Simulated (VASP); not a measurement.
# LuSc2N3 (P4/mmm) in VASP: a series of runs

Runs on LuSc2N3. Level: PBE. Tasks: relaxation of cell and atoms, single point.

All numbers are computed with VASP 6.6.1; they aren't measurements. Logs are shortened: lines on timing, memory, paths and dates and some standing lists are left out, and cuts for length are marked.

### 1 The cell of the first run

It takes space group P4/mmm (No. 123, tetragonal). Conventional cell: a = 3.782 Å, b = 3.782 Å, c = 6.683 Å, α = 90.00°, β = 90.00°, γ = 90.00°. Lu (site symmetry 4/mmm) has 2 N at 2.25 Å within 3.0 Å. Within 2.5 Å of Sc (site symmetry mmm) lie 6 N at 1.89 to 2.18 Å. Within 2.9 Å of N (site symmetry 4mm) lie 5 N at 2.17 to 2.89 Å and 4 Sc at 2.18 Å and 1 Lu at 2.25 Å. Within 2.5 Å of N (site symmetry 4/mmm) lie 4 Sc at 1.89 Å.

The cell was generated, and may not be a known phase.

### 2 Relaxation of cell and atoms, PBE

Contents of INCAR:

```
PREC = Accurate ; ENCUT = 600
EDIFF = 1E-7 ; ISMEAR = 0
SIGMA = 0.1 ; LREAL = F
LASPH = T ; NELM = 80
ALGO = Normal ; ISIF = 3
LWAVE = F ; LCHARG = F
GGA = PE ; IBRION = 2
NSW = 90 ; EDIFFG = -0.04
```

Contents of KPOINTS:

```
Automatic mesh
0
Gamma
  4 4 4
```

Contents of POSCAR:

```
LuSc2N3
1.0
    3.7820304400      0.0000000000      0.0000000000
    0.0000000000      3.7820304400      0.0000000000
    0.0000000000      0.0000000000      6.6831932200
Lu Sc N
1 2 3
Direct
    0.5000000000      0.5000000000      0.0000000000
    0.0000000000      0.5000000000      0.5000000000
    0.5000000000      0.0000000000      0.5000000000
    0.5000000000      0.5000000000      0.6625925600
    0.5000000000      0.5000000000      0.3374074400
    0.0000000000      0.0000000000      0.5000000000
```

Potentials or basis: VASP PAW PBE potentials, release 64 (Lu, Sc_sv, N).

The run is started by

```bash
cat potpaw_PBE.64/Lu/POTCAR potpaw_PBE.64/Sc_sv/POTCAR potpaw_PBE.64/N/POTCAR > POTCAR
mpirun -np 1 vasp_std > vasp.out
```

OUTCAR:

```text
PREC = Accurate
   ENCUT = 600
   EDIFF = 1E-7
   ISMEAR = 0
   LREAL = F
   LASPH = T
   NELM = 80
   ISIF = 3
   GGA = PE
   IBRION = 2
   NSW = 90
   EDIFFG = -0.04

 ion  position               nearest neighbor table
   1  0.500  0.500  0.000-   4 2.25   5 2.25
   2  0.000  0.500  0.500-   6 1.89   6 1.89   4 2.18   5 2.18   4 2.18   5 2.18   3 2.67   3 2.67
                             3 2.67   3 2.67
   3  0.500  0.000  0.500-   6 1.89   6 1.89   4 2.18   4 2.18   5 2.18   5 2.18   2 2.67   2 2.67
                             2 2.67   2 2.67
   4  0.500  0.500  0.663-   2 2.18   3 2.18   3 2.18   2 2.18   1 2.25
   5  0.500  0.500  0.337-   2 2.18   3 2.18   3 2.18   2 2.18   1 2.25
   6  0.000  0.000  0.500-   2 1.89   3 1.89   2 1.89   3 1.89

  LATTYP: Found a simple tetragonal cell.
 ALAT       =     3.7820304400
 C/A-ratio  =     1.7670913352

  Lattice vectors:

 A1 = (   3.7820304400,   0.0000000000,   0.0000000000)
 A2 = (   0.0000000000,   3.7820304400,   0.0000000000)
 A3 = (   0.0000000000,   0.0000000000,   6.6831932200)

Analysis of symmetry for initial positions (statically):
=====================================================================
 Subroutine PRICEL returns:
 Original cell was already a primitive cell.

 Routine SETGRP: Setting up the symmetry group for a
 simple tetragonal supercell.

 Subroutine GETGRP returns: Found 16 space group operations
 (whereof 16 operations were pure point group operations)
 out of a pool of 16 trial point group operations.

The static configuration has the point symmetry D_4h.

Analysis of symmetry for dynamics (positions and initial velocities):
=====================================================================
 Subroutine PRICEL returns:
 Original cell was already a primitive cell.

 Routine SETGRP: Setting up the symmetry group for a
 simple tetragonal supercell.

 Subroutine GETGRP returns: Found 16 space group operations
 (whereof 16 operations were pure point group operations)
 out of a pool of 16 trial point group operations.

The dynamic configuration has the point symmetry D_4h.

 Subroutine INISYM returns: Found 16 space group operations
 (whereof 16 operations are pure point group operations),
 and found     1 'primitive' translations

----------------------------------------------------------------------------------------

                                     Primitive cell

  volume of cell :      95.5948

  direct lattice vectors                    reciprocal lattice vectors
     3.782030440  0.000000000  0.000000000     0.264408237  0.000000000  0.000000000
     0.000000000  3.782030440  0.000000000     0.000000000  0.264408237  0.000000000
     0.000000000  0.000000000  6.683193220     0.000000000  0.000000000  0.149629072

  length of vectors
     3.782030440  3.782030440  6.683193220     0.264408237  0.264408237  0.149629072

  position of ions in fractional coordinates (direct lattice)
     0.500000000  0.500000000  0.000000000
     0.000000000  0.500000000  0.500000000
     0.500000000  0.000000000  0.500000000
     0.500000000  0.500000000  0.662592560
     0.500000000  0.500000000  0.337407440
     0.000000000  0.000000000  0.500000000

  ion indices of the primitive-cell ions
   primitive index   ion index
                 1           1
                 2           2
                 3           3
                 4           4
                 5           5
                 6           6

----------------------------------------------------------------------------------------

 KPOINTS: Automatic mesh

Automatic generation of k-mesh.
 Grid dimensions read from file:
 generate k-points for:    4    4    4

 Generating k-lattice:

  Cartesian coordinates                     Fractional coordinates (reciprocal lattice)
     0.066102059  0.000000000  0.000000000     0.250000000  0.000000000  0.000000000
     0.000000000  0.066102059  0.000000000     0.000000000  0.250000000  0.000000000
     0.000000000  0.000000000  0.037407268     0.000000000  0.000000000  0.250000000

  Length of vectors
     0.066102059  0.066102059  0.037407268

  Shift w.r.t. Gamma in fractional coordinates (k-lattice)
     0.000000000  0.000000000  0.000000000

 Subroutine IBZKPT returns following result:
 ===========================================

 Found     18 irreducible k-points:

 Following reciprocal coordinates:
            Coordinates               Weight
  0.000000  0.000000  0.000000      1.000000
  0.250000  0.000000  0.000000      4.000000
  0.500000  0.000000  0.000000      2.000000
  0.250000  0.250000  0.000000      4.000000
  0.500000  0.250000  0.000000      4.000000
  0.500000  0.500000  0.000000      1.000000
[... 10 lines left out ...]
  0.500000  0.250000  0.500000      4.000000
  0.500000  0.500000  0.500000      1.000000
   k-points           NKPTS =     18   k-points in BZ     NKDIM =     18   number of bands    NBANDS=     37
[... 9 lines left out ...]
   ISTART =      0    job   : 0-new  1-cont  2-samecut
   ICHARG =      2    charge: 1-file 2-atom 10-const
   ISPIN  =      1    spin polarized calculation?
   LNONCOLLINEAR =      F non collinear calculations
   LSORBIT =      F    spin-orbit coupling
   LASPH  =      T    aspherical Exc in radial PAW
   ENCUT  =  600.0 eV  44.10 Ry    6.64 a.u.   7.55  7.55 13.35*2*pi/ulx,y,z
   NELM   =     80;   NELMIN=  2; NELMDL= -5     # of ELM steps
   EDIFF  = 0.1E-06   stopping-criterion for ELM
   LREAL  =      F    real-space projection
   EDIFFG = -.4E-01   stopping-criterion for IOM
   NSW    =     90    number of steps for IOM
   IBRION =      2    ionic relax: 0-MD 1-quasi-New 2-CG
   NFREE  =      1    steps in history (QN), initial steepest desc. (CG)
   ISIF   =      3    stress and relaxation
   ISYM   =      2    0-nonsym 1-usesym 2-fastsym
   POTIM  = 0.5000    time-step for ionic-motion
   TEBEG  =    0.0;   TEEND  =   0.0 temperature during run
   PSTRESS=    0.0 pullay stress
   NELECT =      62.0000    total number of electrons
   NUPDOWN=      -1.0000    fix difference up-down
   EMIN   =  10.00;   EMAX   =-10.00  energy-range for DOS
   EFERMI =   0.00;   METHOD = LEGACY
   ISMEAR =     0;   SIGMA  =   0.10  broadening in eV -4-tet -1-fermi 0-gaus
   EFERMI_NEDOS =   21; number of points for ismear=-14 and -15
   IALGO  =     38    algorithm
   IMIX   =      4    mixing-type and parameters
     AMIX     =   0.40;   BMIX     =  1.00
     AMIX_MAG =   1.60;   BMIX_MAG =  1.00
  volume/ion in A,a.u.               =      15.93       107.52
  Fermi-wavevector in a.u.,A,eV,Ry     =   1.417079  2.677891 27.322032  2.008113
  Thomas-Fermi vector in A             =   2.538347
   LORBIT       =      0    0 simple, 1 ext, 2 COOP (PROOUT), +10 PAW based schemes
   GGA     = PE    functional components
   LHFCALC =     F    Hartree Fock is set to
   AEXX    =    0.0000 exact exchange contribution
   IVDW    =     0    specifies the selected vdW correction
   LEPSILON=     F    determine dielectric tensor
   LRPA    =     F    only Hartree local field effects (RPA)
 conjugate gradient relaxation of ions
 non-spin polarized calculation
 Gauss-broadening in eV      SIGMA  =   0.10
  energy-cutoff  :      600.00
  volume of cell :       95.59
 maximum number of plane-waves:      3219
   NGX = 15   NGY = 15   NGZ = 27

--------------------------------------- Ionic step        1  -------------------------------------------

 number of electron      62.0000017 magnetization

 Free energy of the ion-electron system (eV)
  ---------------------------------------------------
  ext. energy  EPLUGINS =         0.00000000
  ---------------------------------------------------
  free energy    TOTEN  =       -43.92591047 eV

  energy without entropy =      -43.91551442  energy(sigma->0) =      -43.92071244

 E-fermi :   3.0117     XC(G=0): -10.2607

 val. band max:        2.9118460938   @ k =   0.5000   0.2500   0.2500
 cond. band min:       3.0279199695   @ k =   0.5000   0.0000   0.2500
 fundamental gap:      0.1160738757
 Fermi energy:         3.0117375969

 k-point     1 :       0.0000    0.0000    0.0000
  band No.  band energies     occupation
      1     -53.5762      2.00000
      2     -44.2296      2.00000
      3     -43.7727      2.00000
      4     -24.3271      2.00000
      5     -24.3271      2.00000
      6     -23.9940      2.00000
[... 822 lines left out ...]
  FREE ENERGIE OF THE ION-ELECTRON SYSTEM (eV)
  ---------------------------------------------------
  free  energy   TOTEN  =       -46.5123614624 eV

  energy  without entropy=      -46.4817225859  energy(sigma->0) =      -46.49704202

[... ionic steps 4 to 25 ...]

--------------------------------------- Ionic step       26  -------------------------------------------

 number of electron      62.0000018 magnetization

------------------------ aborting loop because EDIFF is reached ----------------------------------------

  FORCE on cell =-STRESS in cart. coord.  units (eV):
  Direction    XX          YY          ZZ          XY          YZ          ZX
  --------------------------------------------------------------------------------------
  -------------------------------------------------------------------------------------
  Total       -0.0906930     -0.0906930     -0.2942412      0.0000000     -0.0000000     -0.0000000
  in kB       -1.3603124     -1.3603124     -4.4133499      0.0000000     -0.0000000     -0.0000000
  external PRESSURE =      -2.3779916 kB  Pullay stress =       0.0000000 kB
[... 65 lines left out ...]
  energy  without entropy=      -47.4178368233  energy(sigma->0) =      -47.42197980

--------------------------------------- Ionic step       28  -------------------------------------------

 number of electron      62.0000018 magnetization

 Free energy of the ion-electron system (eV)
  ---------------------------------------------------
  ext. energy  EPLUGINS =         0.00000000
  ---------------------------------------------------
  free energy    TOTEN  =       -47.42633954 eV

  energy without entropy =      -47.41809112  energy(sigma->0) =      -47.42221533

 E-fermi :   3.1539     XC(G=0):  -9.8566

 val. band max:        3.1470260814   @ k =   0.0000   0.0000   0.5000
 cond. band min:       3.2475228560   @ k =   0.0000   0.0000   0.0000
 fundamental gap:      0.1004967746
 Fermi energy:         3.1538628378

 k-point     1 :       0.0000    0.0000    0.0000
  band No.  band energies     occupation
      1     -53.6841      2.00000
      2     -46.0113      2.00000
      3     -45.9076      2.00000
      4     -24.8858      2.00000
      5     -24.8858      2.00000
      6     -24.8268      2.00000
[... 742 lines left out ...]
  FREE ENERGIE OF THE ION-ELECTRON SYSTEM (eV)
  ---------------------------------------------------
  free  energy   TOTEN  =       -47.4263395419 eV

  energy  without entropy=      -47.4180911155  energy(sigma->0) =      -47.42221533

 reached required accuracy - stopping structural energy minimisation
```

It took 41 min on 1 thread of AMD EPYC 7R13 (Zen 3), shared host; peak memory 0.24 GiB.

Results:

| Item | Value |
| --- | --- |
| Free energy | -47.4263 eV |
| Relaxed volume | 17.77 Å³/atom |
| Relaxed cell | a = 4.317 Å, b = 4.317 Å, c = 5.722 Å, α = 90.00°, β = 90.00°, γ = 90.00° |
| Space group after relaxing (to 0.1 Å) | P4/mmm (No. 123) |
| Energy gained by relaxing | 583.4 meV/atom |
| Ionic steps | 28 |
| Pressure after relaxing | 0.0 GPa |
| Largest force after relaxing | 0.020 eV/Å |
| Band gap on the k mesh | zero (bands 31 and 32 overlap by 0.83 eV) |

Forces in eV/Å, atoms in the order of the input:
```
Lu   0.000  0.000  0.000
Sc   0.000  0.000  0.000
Sc   0.000  0.000  0.000
N    0.000  0.000  0.020
N    0.000  0.000 -0.020
N    0.000  0.000  0.000
```

The path:
| step | energy change (eV) | largest force (eV/Å) | pressure (GPa) | volume (Å³) |
| --- | --- | --- | --- | --- |
| 1 | 0.0000 | 3.2795 | 28.48 | 95.59 |
| 2 | -0.8796 | 1.3707 | -13.94 | 138.40 |
| 3 | -2.5865 | 0.2402 | -3.34 | 116.11 |
| 4 | -2.5881 | 0.2874 | -2.95 | 115.63 |
| 5 | -2.5880 | 0.3295 | -2.60 | 115.22 |
| 6 | -2.6986 | 0.5454 | 0.22 | 111.03 |
| 7 | -2.6988 | 0.5932 | 0.37 | 110.84 |
| 8 | -2.7343 | 0.5461 | 0.10 | 110.67 |
| 9 | -2.7763 | 0.4957 | -0.41 | 110.19 |
| 10 | -2.9826 | 3.6162 | -2.26 | 108.90 |
| 11 | -0.4593 | 19.3021 | 12.96 | 105.01 |
| 12 | -2.9342 | 4.0042 | -1.94 | 108.59 |
| 13 | -3.1179 | 1.3741 | 0.20 | 106.98 |
| 14 | -3.1630 | 3.1012 | -1.17 | 107.64 |
| 15 | -3.1718 | 2.6875 | -0.84 | 107.44 |
| 16 | -3.1765 | 2.5702 | -0.78 | 107.42 |
| 17 | -3.1852 | 2.1866 | -0.64 | 107.35 |
| 18 | -3.1761 | 1.2671 | -0.23 | 107.22 |
| 19 | -3.1862 | 1.9778 | -0.54 | 107.32 |
| 20 | -3.1930 | 1.9540 | -0.57 | 107.32 |
| 21 | -3.2131 | 1.8843 | -0.59 | 107.31 |
| 22 | -3.2510 | 1.7461 | -0.66 | 107.28 |
| 23 | -3.3182 | 1.4815 | -0.72 | 107.23 |
| 24 | -3.4194 | 0.9880 | -0.75 | 107.12 |
| 25 | -3.5000 | 0.1319 | -0.27 | 106.83 |
| 26 | -3.5000 | 0.1016 | -0.24 | 106.82 |
| 27 | -3.5002 | 0.0714 | -0.19 | 106.77 |
| 28 | -3.5004 | 0.0205 | 0.00 | 106.63 |

Final structure:
```xyz
6
Lattice="4.3168 0.0000 0.0000 0.0000 4.3168 0.0000 0.0000 0.0000 5.7220" Properties=species:S:1:pos:R:3 pbc="T T T"
Lu    2.1584    2.1584    0.0000
Sc    0.0000    2.1584    2.8610
Sc    2.1584    0.0000    2.8610
N     2.1584    2.1584    3.5810
N     2.1584    2.1584    2.1410
N     0.0000    0.0000    2.8610
```

Levels at points of the mesh, in eV from the Fermi level:
| k point | band 27 | band 28 | band 29 | band 30 | band 31 | band 32 | band 33 | band 34 | band 35 | band 36 |
| --- | --- | --- | --- | --- | --- | --- | --- | --- | --- | --- |
| (0.00, 0.00, 0.00) | -3.20 | -2.34 | -1.37 | -0.85 | -0.85 | -0.05 | 0.09 | 2.74 | 2.74 | 3.30 |
| (0.50, 0.00, 0.00) | -3.16 | -3.04 | -1.93 | -0.99 | -0.76 | -0.23 | 2.24 | 2.43 | 2.94 | 3.08 |
| (0.50, 0.50, 0.00) | -3.39 | -2.53 | -2.25 | -2.25 | 0.50 | 0.50 | 0.59 | 2.89 | 2.95 | 3.09 |
| (0.00, 0.00, 0.50) | -2.65 | -2.65 | -0.85 | -0.85 | -0.15 | -0.01 | 0.66 | 1.49 | 2.54 | 2.67 |
| (0.50, 0.00, 0.50) | -3.02 | -2.46 | -1.89 | -0.75 | -0.35 | 0.42 | 1.51 | 2.07 | 2.15 | 2.27 |
| (0.50, 0.50, 0.50) | -3.39 | -2.82 | -1.53 | -1.53 | 0.60 | 0.60 | 1.45 | 1.88 | 2.74 | 2.86 |

Caveat: the k points lie up to 0.36 Å⁻¹ apart in the final cell, too coarse for converged energies and pressures of a metal; spin-orbit coupling is left out, which moves the levels of the heavy elements.

### 3 Single point, PBE

This run uses another cell than the first one, of 17.69 Å³/atom.

Contents of INCAR:

```
SYSTEM = LuSc2N3
PREC = Accurate
ENCUT = 520
EDIFF = 1E-6
ISMEAR = 0
SIGMA = 0.1
LREAL = .False.
LASPH = .True.
NELM = 100
ALGO = Normal
ISIF = 2
LWAVE = .False.
LCHARG = .False.
GGA = PE
NBANDS = 40
```

Contents of KPOINTS:

```
regular mesh
0
Gamma
  10 10 6
  0 0 0
```

Contents of POSCAR:

```
LuSc2N3
1.0
    4.3085665218      0.0000000000      0.0000000000
    0.0000000000      4.3085665218      0.0000000000
    0.0000000000      0.0000000000      5.7180553076
Lu Sc N
1 2 3
Direct
    0.5000000000      0.5000000000      0.0000000000
    0.0000000000      0.5000000000      0.5000000000
    0.5000000000      0.0000000000      0.5000000000
    0.5000000000      0.5000000000      0.6259034859
    0.5000000000      0.5000000000      0.3740965141
    0.0000000000      0.0000000000      0.5000000000
```

Potentials or basis: VASP PAW PBE potentials, release 64 (Lu, Sc_sv, N).

The run is started by

```bash
cat potpaw_PBE.64/Lu/POTCAR potpaw_PBE.64/Sc_sv/POTCAR potpaw_PBE.64/N/POTCAR > POTCAR
mpirun -np 1 vasp_std > vasp.out
```

Run time: 8.2 min. Hardware: 1 thread of AMD EPYC 7R13 (Zen 3), shared host; peak memory 0.43 GiB.

Results (log left out):

```
Free energy            : -47.4441 eV
Pressure               : 0.7 GPa
Largest force          : 0.020 eV/Å
Band gap on the k mesh : zero (bands 31 and 32 overlap by 0.86 eV)
```

Forces in eV/Å, atoms in the order of the input:
```
Lu   0.000  0.000  0.000
Sc   0.000  0.000  0.000
Sc   0.000  0.000  0.000
N    0.000  0.000  0.020
N    0.000  0.000 -0.020
N    0.000  0.000  0.000
```

Stress tensor (GPa, compression positive):
```
0.63 0.00 0.00
0.00 0.63 0.00
0.00 0.00 0.71
```

Levels at points of the mesh, in eV from the Fermi level:
```tsv
k point	band 27	band 28	band 29	band 30	band 31	band 32	band 33	band 34	band 35	band 36
(0.00, 0.00, 0.00)	-3.32	-2.40	-1.49	-0.99	-0.99	-0.19	0.03	2.63	2.63	3.21
(0.50, 0.00, 0.00)	-3.28	-3.15	-2.07	-1.05	-0.88	-0.30	2.12	2.39	2.84	2.96
(0.50, 0.50, 0.00)	-3.55	-2.67	-2.35	-2.35	0.42	0.42	0.54	2.85	2.87	2.98
(0.00, 0.00, 0.50)	-2.77	-2.77	-0.98	-0.98	-0.24	-0.15	0.61	1.40	2.45	2.56
(0.50, 0.00, 0.50)	-3.13	-2.58	-2.04	-0.80	-0.46	0.33	1.43	2.00	2.06	2.18
(0.50, 0.50, 0.50)	-3.55	-2.94	-1.63	-1.63	0.51	0.51	1.38	1.79	2.66	2.81
```

Caveat: spin-orbit coupling is left out, which moves the levels of the heavy elements.

### 4 Single point, PBE

This run uses another cell than the first one, of 17.69 Å³/atom.

Contents of INCAR:

```
PREC = Accurate
ENCUT = 520
EDIFF = 1E-6
ISMEAR = 0
SIGMA = 0.1
LREAL = False
LASPH = True
NELM = 60
ALGO = Normal
ISIF = 2
LWAVE = False
LCHARG = False
GGA = PE
NBANDS = 40
```

Contents of KPOINTS:

```
Automatic mesh
0
Gamma
  10 10 8
```

POSCAR is that of step 3.

The run is started by

```bash
cat potpaw_PBE.64/Lu/POTCAR potpaw_PBE.64/Sc_sv/POTCAR potpaw_PBE.64/N/POTCAR > POTCAR
mpirun -np 1 vasp_std > vasp.out
```

It took 9.5 min on 1 thread of AMD EPYC 7R13 (Zen 3), shared host; peak memory 0.49 GiB.

Results (log left out):

| Item | Value |
| --- | --- |
| Free energy | -47.4440 eV |
| Pressure | 0.6 GPa |
| Largest force | 0.020 eV/Å |
| Band gap on the k mesh | zero (bands 31 and 32 overlap by 0.86 eV) |

Forces in eV/Å, atoms in the order of the input:
```
Lu   0.000  0.000  0.000
Sc   0.000  0.000  0.000
Sc   0.000  0.000  0.000
N    0.000  0.000  0.020
N    0.000  0.000 -0.020
N    0.000  0.000  0.000
```

Levels at points of the mesh, in eV from the Fermi level:
```csv
k point,band 27,band 28,band 29,band 30,band 31,band 32,band 33,band 34,band 35,band 36
"(0.00, 0.00, 0.00)",-3.33,-2.41,-1.50,-1.00,-1.00,-0.21,0.02,2.61,2.61,3.20
"(0.50, 0.00, 0.00)",-3.29,-3.16,-2.08,-1.07,-0.89,-0.31,2.11,2.38,2.83,2.95
"(0.50, 0.50, 0.00)",-3.56,-2.68,-2.36,-2.36,0.41,0.41,0.53,2.84,2.86,2.97
"(0.00, 0.00, 0.50)",-2.78,-2.78,-0.99,-0.99,-0.26,-0.16,0.60,1.39,2.44,2.55
"(0.50, 0.00, 0.50)",-3.15,-2.59,-2.05,-0.81,-0.47,0.32,1.42,1.99,2.05,2.17
"(0.50, 0.50, 0.50)",-3.56,-2.96,-1.64,-1.64,0.50,0.50,1.37,1.78,2.65,2.80
```

Caveat: spin-orbit coupling is left out, which moves the levels of the heavy elements.

### 5 Overview

```csv
task,cell,k mesh,cutoff (eV),gap on the mesh (eV),pressure (GPa),largest force (eV/Å)
relaxation of cell and atoms,"relaxed from a = 3.782, b = 3.782, c = 6.683 Å, 6 atoms, atomic positions A",4 × 4 × 4,600,none,0.0,0.02
single point,"a = 4.309, b = 4.309, c = 5.718 Å, 6 atoms, atomic positions B",10 × 10 × 6,520,none,0.7,0.02
single point,"a = 4.309, b = 4.309, c = 5.718 Å, 6 atoms, atomic positions B",10 × 10 × 8,520,none,0.6,0.02
```

Alike in all rows: level PBE; potentials or basis VASP PAW PBE potentials, release 64 (Lu, Sc_sv, N); no spin polarisation; smearing gaussian 0.1 eV.

Caveats: some runs use coarse meshes; spin-orbit coupling is left out, which moves the levels of the heavy elements.

Absolute energies hang on the potentials; compare differences alone.

The gap in the log of VASP goes by the Fermi energy; the results here count the filled bands.